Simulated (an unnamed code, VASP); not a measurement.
## One calculation of AlP, two programs

The input POSCAR:

```
AlP
1.0
    0.0000000000      2.7928547900      2.7928547900
    2.7928547900      0.0000000000      2.7928547900
    2.7928547900      2.7928547900      0.0000000000
Al P
1 1
Direct
    0.0000000000      0.0000000000      0.0000000000
    0.2500000000      0.2500000000      0.2500000000
```

The input INCAR.step1:

```
SYSTEM = AlP
ALGO     = Normal         ! electronic algorithm
EDIFF    = 1E-5           ! SCF threshold, eV
EDIFFG   = -0.01          ! ionic threshold
ENCUT    = 500            ! plane-wave cutoff, eV
GGA      = PE             ! functional
GGA_COMPAT= .FALSE.      
IBRION   = 2              ! ionic algorithm
ISMEAR   = -1             ! smearing method
LASPH    = .TRUE.         ! aspherical terms in the spheres
LCHARG   = .FALSE.        ! write CHGCAR
LREAL    = .FALSE.        ! projectors in reciprocal space
LWAVE    = .TRUE.         ! write WAVECAR
NELM     = 120            ! most SCF steps
NELMIN   = 4            
NSW      = 100            ! ionic steps
PREC     = Accurate       ! precision mode
SIGMA    = 0.02           ! smearing width, eV
```

INCAR.step2

```
SYSTEM = AlP
ALGO     = Normal         ! electronic algorithm
EDIFF    = 1E-7           ! SCF threshold, eV
EDIFFG   = -0.01          ! ionic threshold
ENCUT    = 500            ! plane-wave cutoff, eV
GGA_COMPAT= .FALSE.      
IBRION   = 2              ! ionic algorithm
ISIF     = 2              ! what is computed and relaxed
ISMEAR   = -1             ! smearing method
ISTART   = 1            
LASPH    = .TRUE.         ! aspherical terms in the spheres
LCHARG   = .FALSE.        ! write CHGCAR
LMIXTAU  = .TRUE.       
LREAL    = .FALSE.        ! projectors in reciprocal space
LWAVE    = .FALSE.        ! write WAVECAR
METAGGA  = R2SCAN         ! meta-GGA
NELM     = 120            ! most SCF steps
NELMIN   = 4            
NSW      = 50             ! ionic steps
PREC     = Accurate       ! precision mode
SIGMA    = 0.02           ! smearing width, eV
```

KPOINTS

```
k-points
0
G
  10 10 10
  0 0 0
```

Input for the unnamed code:

```yaml
crystal:
  lattice:
    - [0.0, 2.79285479, 2.79285479]
    - [2.79285479, 0.0, 2.79285479]
    - [2.79285479, 2.79285479, 0.0]
  atoms:
    - { symbol: Al, position: [0.0, 0.0, 0.0] }
    - { symbol: P, position: [0.25, 0.25, 0.25] }
  symmetry: { tolerance: 0.0003 }
hamiltonian:
  xc: r2scan
  pseudopotentials: { kind: paw, paw: { folder: soft_1 } }
basis:
  ecutwfc: 500
magnetization:
  spin_polarized: false
scf:
  occupations: { method: fermi_dirac, width: 0.02 }
kpoints:
  mp_grid: { grid: [10, 10, 10], shift: [0, 0, 0] }
  band_path:
    path:
      - [0.0, 0.0, 0.0]
      - [-0.5, -0.5, 0.0]
      - [-0.375, -0.375, 0.25]
      - [-0.375, 0.0, 0.375]
      - [0.0, 0.0, 0.0]
      - [0.0, 0.0, 0.5]
      - [-0.5, -0.25, 0.25]
      - [-0.5, -0.5, 0.0]
    npoints: 10
output:
  forces: true
  stress: true
  eigenvalues: true
  write_potential: true
  elf: true
  volumetric_format: npy
  dos: { e_range: [-12, 8], de: 0.05 }
relax:
  max_steps: 30
```

Alike in both runs: task relaxation of the atoms; functional r2SCAN; k mesh 10 × 10 × 10; occupations fermi-dirac, width 0.02 eV; no spin polarisation.

|  | VASP | unnamed code |
| --- | --- | --- |
| version | VASP 6.6.1 | unnamed code |
| potentials or method | VASP PAW PBE potentials, release 64 (Al, P) | PAW plane waves |
| plane-wave cutoff (eV) | 500 | 500 |
| valence electrons in the cell | 8 | 8 |

```tsv
	VASP	unnamed code	unnamed code less VASP
gap on the k mesh at the Fermi level, each at its own relaxed structure (eV)	2.03	2.02	-0.004
```

VASP's potentials were made for PBE, not for r2SCAN. The unnamed code's warnings: stress scf threshold loose.

Noted on VASP's run: the relaxation stopped at its first step, so nothing moved.

Run times:

- unnamed code: 6 s of wall time on 2 threads of an Arm Neoverse V2, started by `dft run input.yaml --threads 2 --pin off --max-ram 5632MiB --backend cpu --events-out ev --progress --plain --runs-dir out`.

Each run was timed once on a host shared with other jobs, which can slow it. The unnamed code's time covers its whole relaxation. The unnamed code was a development build. These times show the scale of the cost.
